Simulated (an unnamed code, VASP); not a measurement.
# Zn5CdS6 in VASP and in the unnamed code

```
Zn Cd S
1.0
     0.00049    0.00050    6.38543
     6.76125   -0.00245    0.00058
    -3.38269    5.85394    0.00017
Zn Cd S
5 1 6
Direct
  0.99982 0.65964 0.99962
  0.99956 0.33877 0.33843
  0.99961 0.99957 0.66020
  0.50057 0.66717 0.33399
  0.50054 0.33412 0.66729
  0.50001 0.00050 0.00031
  0.36885 0.64607 0.00079
  0.36892 0.35538 0.35532
  0.36884 0.00077 0.64579
  0.90069 0.99907 0.99924
  0.87131 0.66627 0.33290
  0.87130 0.33267 0.66612
```

Change from the starting cell: cell x1, atoms moved at random (sigma 0.15 Å) and cell strained at random (1.5 %), then relaxed without symmetry.

Alike in both runs: functional PBE; k mesh 2 × 3 × 3; occupations gaussian, width 0.1 eV; no spin polarisation.

The unnamed code relaxed the structure, and its values are those at the end. VASP's run is a single point on that final structure, the one shown.

|  | VASP | unnamed code |
| --- | --- | --- |
| version | VASP 6.6.1 | unnamed code |
| potentials or method | VASP PAW PBE potentials, release 64 (Zn, Cd, S) | scalar-relativistic, plane waves, PAW |
| plane-wave cutoff (eV) | 520 | 420 |
| valence electrons in the cell | 108 | 116 |

|  | VASP | unnamed code | unnamed code less VASP |
| --- | --- | --- | --- |
| gap on the k mesh at the Fermi level (eV) | 1.84 | 1.84 | -0.004 |
| least direct gap on the mesh (eV) | 1.84 | 1.84 | -0.004 |
| pressure (GPa) | 0.2 | 0.0 | -0.18 |
| rms of the force components (eV/Å) | 0.008 | 0.009 | +0.0007 |

VASP's potentials hold 108 valence electrons a cell and the unnamed code's 116, so a difference there can come from the potentials and not from the codes.

The k mesh is coarse, so the values compare programs but aren't converged.

Run times:

|  | VASP | unnamed code |
| --- | --- | --- |
| wall time | not given | 221 s |
| run on | 1 core | 1 thread |
| processor | Intel Xeon Platinum 8259CL (Skylake/Cascade Lake) | Intel Xeon at 2.5 GHz (Skylake/Cascade Lake) |
| launch command | `mpirun -np 1 vasp_std > vasp.out` | `dft run input.yaml --threads 1 --pin off --max-ram 2560MiB --backend cpu --events-out ev --progress --plain --runs-dir out` |

Each time is that of a single run on a shared host, so it is rough. The unnamed code's time covers its whole relaxation, of 5 steps. The unnamed code was a development build. These times show the scale of the cost.
